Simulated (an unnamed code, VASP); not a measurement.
**Hf5C3 in VASP and in the unnamed code**

The input INCAR:

```
SYSTEM = Hf5C3
ALGO = Fast
EDIFF = 1E-7
EDIFFG = -0.01
ENCUT = 600
GGA = PE
IBRION = 2
ISIF = 3
ISMEAR = 0
LASPH = .TRUE.
LCHARG = .FALSE.
LREAL = .FALSE.
LWAVE = .FALSE.
NELM = 100
NSW = 100
PREC = Accurate
SIGMA = 0.1
```

The input KPOINTS:

```
k-points
0
G
  8 8 6
  0 0 0
```

The input POSCAR:

```
Hf5C3
1.0
    5.1835720920     -2.3033727269      0.0000000000
    5.1835720920      2.3033727269      0.0000000000
   -5.0494176549      0.0000000000      5.2317202705
Hf C
5 3
Direct
    0.2823123809      0.2823123809      0.3828453738
    0.0909813479      0.0909813479      0.7839737278
    0.9090186521      0.9090186521      0.2160262722
    0.7176876191      0.7176876191      0.6171546262
    0.5000000000      0.5000000000      0.0000000000
    0.1974109571      0.1974109571      0.5985541739
    0.0000000000      0.0000000000      0.0000000000
    0.8025890429      0.8025890429      0.4014458261
```

Input for the unnamed code:

```yaml
crystal:
  lattice:
    - [5.183572092, -2.3033727269, 0.0]
    - [5.183572092, 2.3033727269, 0.0]
    - [-5.0494176549, 0.0, 5.2317202705]
  atoms:
    - { symbol: Hf, position: [0.2823123809, 0.2823123809, 0.3828453738] }
    - { symbol: Hf, position: [0.0909813479, 0.0909813479, 0.7839737278] }
    - { symbol: Hf, position: [0.9090186521, 0.9090186521, 0.2160262722] }
    - { symbol: Hf, position: [0.7176876191, 0.7176876191, 0.6171546262] }
    - { symbol: Hf, position: [0.5, 0.5, 0.0] }
    - { symbol: C, position: [0.1974109571, 0.1974109571, 0.5985541739] }
    - { symbol: C, position: [0.0, 0.0, 0.0] }
    - { symbol: C, position: [0.8025890429, 0.8025890429, 0.4014458261] }
basis:
  ecutwfc: 420
kpoints:
  mp_grid: { grid: [8, 8, 6] }
hamiltonian:
  xc: pbe
scf:
  occupations: { method: gaussian, width: 0.1 }
output:
  forces: true
  stress: true
  eigenvalues: true
relax:
  adjacent_minimum: "off"
  f_tol: 0.01
  max_steps: 80
  cell: { stress_tol: 0.05 }
```

Change from the starting cell: built by hand: Hf5C3 ordered-vacancy rocksalt, monoclinic (C2/m, No. 12).

Alike in both runs: task relaxation of cell and atoms; functional PBE; k mesh 8 × 8 × 6; occupations gaussian, width 0.1 eV; no spin polarisation.

|  | VASP | unnamed code |
| --- | --- | --- |
| version | VASP 6.6.1 | unnamed code |
| potentials or method | VASP PAW PBE potentials, release 64 (Hf_pv, C) | scalar-relativistic, plane waves, PAW |
| plane-wave cutoff (eV) | 600 | 420 |
| valence electrons in the cell | 62 | 142 |

|  | VASP | unnamed code | unnamed code less VASP |
| --- | --- | --- | --- |
| gap on the k mesh at the Fermi level, each at its own relaxed structure (eV) | none | none | - |
| relaxed volume (Å³/atom) | 15.55 | 15.61 | +0.060 |
| relaxed length of the cell vector where the two differ most in proportion (Å) | 7.256 | 7.266 | +0.0098 |

A gap of «none» marks a metal or a gap that the smearing closes. VASP's potentials hold 62 valence electrons a cell and the unnamed code's 142, so a difference there can come from the potentials and not from the codes.

Neither program's run includes spin-orbit coupling.

Time and hardware:

- unnamed code: 208 s of wall time on 1 thread of an Intel Xeon 6975P-C (Granite Rapids), started by `dft run input.yaml --threads 1 --pin off --max-ram 2560MiB --backend cpu --events-out ev --progress --plain --runs-dir out`.

Each time is that of a single run on a host shared with other jobs, which can slow it. The unnamed code's time covers its whole relaxation, of 5 steps. The unnamed code was a development build.
